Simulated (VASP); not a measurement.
# Bi (Im-3m) in VASP: notebook

The runs below take Bi through single point, with r2SCAN0.

Everything below comes from runs of VASP 6.6.1. Logs are shortened: lines on timing, memory, paths and dates and some standing lists are left out, and cuts for length are marked.

**1. The cell of the first run**

Symmetry: Im-3m, No. 229, cubic system. The conventional cell has a = 3.989 Å, b = 3.989 Å, c = 3.989 Å, α = 90.00°, β = 90.00°, γ = 90.00°. Bi (site symmetry m-3m) has 14 Bi at 3.45 to 3.99 Å within 4.5 Å.

This isn't the form of Bi at room conditions, which is rhombohedral.

**2. Single point, r2SCAN0**

The input, POSCAR:

```
Bi
1.0
   -1.9945529707      1.9945529707      1.9945529707
    1.9945529707     -1.9945529707      1.9945529707
    1.9945529707      1.9945529707     -1.9945529707
Bi
1
Direct
    0.0000000000      0.0000000000      0.0000000000
```

The input, INCAR.step1:

```
SYSTEM = Bi
ALGO = Normal
EDIFF = 1E-5
ENCUT = 520
GGA = PE
ISIF = 2
ISMEAR = -1
LASPH = .True.
LREAL = .False.
LWAVE = .True.
NBANDS = 14
NELM = 60
PREC = Accurate
SIGMA = 0.05
```

The input, INCAR.step2:

```
SYSTEM = Bi
AEXX = 0.25
ALGO = Normal
EDIFF = 1E-6
ENCUT = 520
ISIF = 2
ISMEAR = -1
ISTART = 1
LASPH = .True.
LCHARG = .True.
LELF = .True.
LHFCALC = .True.
LMIXTAU = .True.
LREAL = .False.
LVHAR = .True.
LWAVE = .False.
METAGGA = R2SCAN
NBANDS = 14
NELM = 60
PREC = Accurate
PRECFOCK = Normal
SIGMA = 0.05
```

The input, KPOINTS:

```
k-points
0
Gamma
  5 5 5
  0 0 0
```

Potentials or basis: VASP PAW PBE potentials, release 64 (Bi_d).

On the command line:

```bash
$ cat potpaw_PBE.64/Bi_d/POTCAR > POTCAR
$ cp INCAR.step1 INCAR
$ mpirun -np 1 vasp_std > vasp.out
$ cp INCAR.step2 INCAR
$ mpirun -np 1 vasp_std > vasp.out
```

OUTCAR:

```text
SYSTEM = Bi
   AEXX = 0.25
   EDIFF = 1E-6
   ENCUT = 520
   ISIF = 2
   ISMEAR = -1
   ISTART = 1
   LASPH = .True.
   LHFCALC = .True.
   LREAL = .False.
   METAGGA = R2SCAN
   NELM = 60
   PREC = Accurate
   PRECFOCK = Normal

 ion  position               nearest neighbor table
   1  0.000  0.000  0.000-

  LATTYP: Found a body centered cubic cell.
 ALAT       =     3.9891059414

  Lattice vectors:

 A1 = (  -1.9945529707,   1.9945529707,   1.9945529707)
 A2 = (   1.9945529707,  -1.9945529707,   1.9945529707)
 A3 = (   1.9945529707,   1.9945529707,  -1.9945529707)

Analysis of symmetry for initial positions (statically):
=====================================================================
 Subroutine PRICEL returns:
 Original cell was already a primitive cell.

 Routine SETGRP: Setting up the symmetry group for a
 body centered cubic supercell.

 Subroutine GETGRP returns: Found 48 space group operations
 (whereof 48 operations were pure point group operations)
 out of a pool of 48 trial point group operations.

The static configuration has the point symmetry O_h .

Analysis of symmetry for dynamics (positions and initial velocities):
=====================================================================
 Subroutine PRICEL returns:
 Original cell was already a primitive cell.

 Routine SETGRP: Setting up the symmetry group for a
 body centered cubic supercell.

 Subroutine GETGRP returns: Found 48 space group operations
 (whereof 48 operations were pure point group operations)
 out of a pool of 48 trial point group operations.

The dynamic configuration has the point symmetry O_h .

 Subroutine INISYM returns: Found 48 space group operations
 (whereof 48 operations are pure point group operations),
 and found     1 'primitive' translations

----------------------------------------------------------------------------------------

                                     Primitive cell

  volume of cell :      31.7393

  direct lattice vectors                    reciprocal lattice vectors
    -1.994552971  1.994552971  1.994552971     0.000000000  0.250682738  0.250682738
     1.994552971 -1.994552971  1.994552971     0.250682738  0.000000000  0.250682738
     1.994552971  1.994552971 -1.994552971     0.250682738  0.250682738  0.000000000

  length of vectors
     3.454667084  3.454667084  3.454667084     0.354518928  0.354518928  0.354518928

  position of ions in fractional coordinates (direct lattice)
     0.000000000  0.000000000  0.000000000
[... 77 lines left out ...]
   EFERMI_NEDOS =   21; number of points for ismear=-14 and -15
   IALGO  =     38    algorithm
   IMIX   =      1    mixing-type and parameters
     AMIX     =   0.40;   BMIX     =  1.00
     AMIX_MAG =   1.60;   BMIX_MAG =  1.00
  volume/ion in A,a.u.               =      31.74       214.19
  Fermi-wavevector in a.u.,A,eV,Ry     =   1.275184  2.409749 22.124371  1.626095
  Thomas-Fermi vector in A             =   2.407911
   LORBIT       =      0    0 simple, 1 ext, 2 COOP (PROOUT), +10 PAW based schemes
   METAGGA = R2SCAN    functional components
   LHFCALC =     T    Hartree Fock is set to
   PRECFOCK=normal    Normal, Fast or Accurate (Low or Medium for compatibility)
   ENCUT4O =  -1.0   cutoff for four orbital integrals eV
   NKREDX  =     1    reduce k-point grid by
   NKREDY  =     1    reduce k-point grid by
   NKREDZ  =     1    reduce k-point grid by
   AEXX    =    0.2500 exact exchange contribution
   HFSCREEN=    0.0000 screening length (either q_TF or 0.3 A-1)
   HFSCREENC=   0.0000 screening length for correlation (either q_TF or 0.3 A-1)
   ENCUTFOCK=  -1.0 apply spherical cutoff to Coloumb kernel
   IVDW    =     0    specifies the selected vdW correction
   LEPSILON=     F    determine dielectric tensor
   LRPA    =     F    only Hartree local field effects (RPA)
 non-spin polarized calculation
  energy-cutoff  :      520.00
  volume of cell :       31.74
 maximum number of plane-waves:       887
 NGX is ok and might be reduce to    28

 number of electron      14.9999999 magnetization

 Free energy of the ion-electron system (eV)
  ---------------------------------------------------
  ext. energy  EPLUGINS =         0.00000000
  ---------------------------------------------------
  free energy    TOTEN  =       -46.09596632 eV

  energy without entropy =      -46.08955044  energy(sigma->0) =      -46.09275838

 E-fermi :   7.5274     XC(G=0):  -8.5594

 val. band max:        7.4198516994   @ k =  -0.4000   0.4000   0.2000
 cond. band min:       8.1792611124   @ k =  -0.2000   0.2000   0.2000
 fundamental gap:      0.7594094130
 Fermi energy:         7.5274392418

 k-point     1 :       0.0000    0.0000    0.0000
  band No.  band energies     occupation
      1     -18.5744      2.00000
      2     -18.5744      2.00000
      3     -18.5744      2.00000
      4     -18.4343      2.00000
      5     -18.4343      2.00000
      6      -8.1621      2.00000
      7      13.6826      0.00000
      8      13.6826      0.00000
      9      13.6826      0.00000
     10      18.2976      0.00000
     11      19.7433      0.00000
     12      19.7433      0.00000
     13      19.7433      0.00000
     14      20.5323      0.00000
[... 139 lines left out ...]
      1     -18.5713      2.00000
      2     -18.5582      2.00000
      3     -18.3935      2.00000
      4     -18.3935      2.00000
      5     -18.3884      2.00000
      6      -2.8691      2.00000
      7       4.7400      2.00000
      8       5.4411      2.00000
      9       5.4411      2.00000
     10      12.4469      0.00000
     11      14.2855      0.00000
     12      24.0115      0.00000
     13      25.1151      0.00000
     14      25.1151      0.00000

------------------------ aborting loop because EDIFF is reached ----------------------------------------

  FORCE on cell =-STRESS in cart. coord.  units (eV):
  Direction    XX          YY          ZZ          XY          YZ          ZX
  --------------------------------------------------------------------------------------
  -------------------------------------------------------------------------------------
  Total       -0.7129693     -0.7129693     -0.7129693     -0.0000000     -0.0000000     -0.0000000
  in kB      -35.9902350    -35.9902350    -35.9902350     -0.0000000     -0.0000000     -0.0000000
  external PRESSURE =     -35.9902350 kB  Pullay stress =       0.0000000 kB

 VOLUME and BASIS-vectors are now :
 -----------------------------------------------------------------------------
  energy-cutoff  :      520.00
  volume of cell :       31.74
      direct lattice vectors                 reciprocal lattice vectors
    -1.994552971  1.994552971  1.994552971     0.000000000  0.250682738  0.250682738
     1.994552971 -1.994552971  1.994552971     0.250682738  0.000000000  0.250682738
     1.994552971  1.994552971 -1.994552971     0.250682738  0.250682738  0.000000000

 POSITION                                       TOTAL-FORCE (eV/Angst)
 -----------------------------------------------------------------------------------
      0.00000      0.00000      0.00000         0.000000     -0.000000      0.000000
 -----------------------------------------------------------------------------------
    total drift:                               -0.000000     -0.000000     -0.000000

  FREE ENERGIE OF THE ION-ELECTRON SYSTEM (eV)
  ---------------------------------------------------
  free  energy   TOTEN  =       -46.0959663217 eV

  energy  without entropy=      -46.0895504364  energy(sigma->0) =      -46.09275838
```

Run time: 7.7 min. Hardware: 1 thread of Intel Xeon Platinum 8488C (Sapphire Rapids), shared host; peak memory 0.17 GiB.

What came out:

- Free energy: -46.0960 eV
- Pressure: -3.6 GPa
- Band gap on the k mesh: zero (an odd number of electrons rules out a gap without spin polarisation)

Levels at points of the mesh, in eV from the Fermi level:
```csv
k point,band 3,band 4,band 5,band 6,band 7,band 8,band 9,band 10,band 11,band 12
"(0.00, 0.00, 0.00)",-26.10,-25.96,-25.96,-15.69,6.16,6.16,6.16,10.77,12.22,12.22
```

Caveat: the k points lie up to 0.45 Å⁻¹ apart, too coarse for converged energies and pressures of a metal; the PAW data sets were made with another functional, which shifts forces and pressure a little; spin-orbit coupling is left out, which moves the levels of the heavy elements.

**3. Single point, r2SCAN0**

This run uses another cell than the first one, of 32.36 Å³/atom.

The input, POSCAR:

```
Bi
1.0
   -2.0075049763      2.0075049763      2.0075049763
    2.0075049763     -2.0075049763      2.0075049763
    2.0075049763      2.0075049763     -2.0075049763
Bi
1
Direct
    0.0000000000      0.0000000000      0.0000000000
```

The input, INCAR.step1:

```
SYSTEM = Bi
  PREC = Accurate
  ENCUT = 520
  EDIFF = 1E-5
  ISMEAR = -1
  SIGMA = 0.05
  LREAL = .False.
  LASPH = .True.
  NELM = 60
  ALGO = Normal
  ISIF = 2
  LWAVE = .True.
  LCHARG = .False.
  GGA = PE
  NBANDS = 14
```

The input, INCAR.step2:

```
SYSTEM = Bi
  PREC = Accurate
  ENCUT = 520
  EDIFF = 1E-7
  ISMEAR = -1
  SIGMA = 0.05
  LREAL = .False.
  LASPH = .True.
  NELM = 60
  ALGO = Normal
  ISIF = 2
  LWAVE = .False.
  LCHARG = .False.
  METAGGA = R2SCAN
  LHFCALC = .True.
  AEXX = 0.25
  LMIXTAU = .True.
  PRECFOCK = Normal
  ISTART = 1
  NBANDS = 14
```

The input, KPOINTS:

```
regular mesh
0
Gamma
  5 5 5
  0 0 0
```

Potentials or basis: VASP PAW PBE potentials, release 64 (Bi_d).

On the command line:

```bash
$ cat potpaw_PBE.64/Bi_d/POTCAR > POTCAR
$ cp INCAR.step1 INCAR
$ mpirun -np 1 vasp_std > vasp.out
$ cp INCAR.step2 INCAR
$ mpirun -np 1 vasp_std > vasp.out
```

It took 8.3 min on 1 thread of Intel Xeon Platinum 8488C (Sapphire Rapids), shared host; peak memory 0.16 GiB.

The run converged. Its results:

```yaml
Free_energy: -46.0607 eV
Pressure: -3.2 GPa
Band_gap_on_the_k_mesh: zero (an odd number of electrons rules out a gap without spin polarisation)
```

Levels at points of the mesh, in eV from the Fermi level:
| k point | band 4 | band 5 | band 6 | band 7 | band 8 | band 9 | band 10 | band 11 |
| --- | --- | --- | --- | --- | --- | --- | --- | --- |
| (0.00, 0.00, 0.00) | -26.05 | -26.05 | -15.66 | 5.88 | 5.88 | 5.88 | 10.33 | 12.09 |

Caveat: the k points lie up to 0.44 Å⁻¹ apart, too coarse for converged energies and pressures of a metal; the PAW data sets were made with another functional, which shifts forces and pressure a little; spin-orbit coupling is left out, which moves the levels of the heavy elements.

**4. Single point, r2SCAN0**

This run uses another cell than the first one, of 32.98 Å³/atom.

The input, POSCAR:

```
Bi
1.0
   -2.0202919770      2.0202919770      2.0202919770
    2.0202919770     -2.0202919770      2.0202919770
    2.0202919770      2.0202919770     -2.0202919770
Bi
1
Direct
    0.0000000000      0.0000000000      0.0000000000
```

The input, INCAR.step1:

```
SYSTEM = Bi
PREC = Accurate ; ENCUT = 520
EDIFF = 1E-5 ; ISMEAR = -1
SIGMA = 0.05 ; LREAL = .False.
LASPH = .True. ; NELM = 100
ALGO = Normal ; ISIF = 2
LWAVE = .True. ; LCHARG = .False.
GGA = PE ; NBANDS = 14
```

The input, INCAR.step2:

```
SYSTEM = Bi
PREC = Accurate ; ENCUT = 520
EDIFF = 1E-6 ; ISMEAR = -1
SIGMA = 0.05 ; LREAL = .False.
LASPH = .True. ; NELM = 100
ALGO = Normal ; ISIF = 2
LWAVE = .False. ; LCHARG = .False.
METAGGA = R2SCAN ; LHFCALC = .True.
AEXX = 0.25 ; LMIXTAU = .True.
PRECFOCK = Normal ; ISTART = 1
NBANDS = 14
```

KPOINTS is that of step 3.

On the command line:

```bash
$ cat potpaw_PBE.64/Bi_d/POTCAR > POTCAR
$ cp INCAR.step1 INCAR
$ mpirun -np 1 vasp_std > vasp.out
$ cp INCAR.step2 INCAR
$ mpirun -np 1 vasp_std > vasp.out
```

Run time: 5.8 min. Hardware: 1 thread of Intel Xeon Platinum 8488C (Sapphire Rapids), shared host; peak memory 0.17 GiB.

Results (log left out):

```
Free energy            : -46.0471 eV
Pressure               : -4.1 GPa
Band gap on the k mesh : zero (an odd number of electrons rules out a gap without spin polarisation)
```

Levels at points of the mesh, in eV from the Fermi level:
| k point | band 5 | band 6 | band 7 | band 8 | band 9 | band 10 |
| --- | --- | --- | --- | --- | --- | --- |
| (0.00, 0.00, 0.00) | -26.05 | -15.53 | 5.73 | 5.73 | 5.73 | 10.07 |

Caveat: the k points lie up to 0.44 Å⁻¹ apart, too coarse for converged energies and pressures of a metal; the PAW data sets were made with another functional, which shifts forces and pressure a little; spin-orbit coupling is left out, which moves the levels of the heavy elements.

**5. Summary**

```tsv
cell	gap on the mesh (eV)	pressure (GPa)
a = 3.455 Å, angles 109.5°, 1 atom	none	-3.6
a = 3.477 Å, angles 109.5°, 1 atom	none	-3.2
a = 3.499 Å, angles 109.5°, 1 atom	none	-4.1
```

Alike in all rows: task single point; level r2SCAN0; potentials or basis VASP PAW PBE potentials, release 64 (Bi_d); no spin polarisation; k mesh 5 × 5 × 5; cutoff (eV) 520; smearing fermi-dirac 0.05 eV.

Caveats: all runs use coarse meshes; the PAW data sets were made with another functional, which shifts forces and pressure a little; spin-orbit coupling is left out, which moves the levels of the heavy elements.

Total energies depend on the potentials used, so only differences within one code and one set of settings carry meaning.

The gap in the log of VASP goes by the Fermi energy; the results here count the filled bands.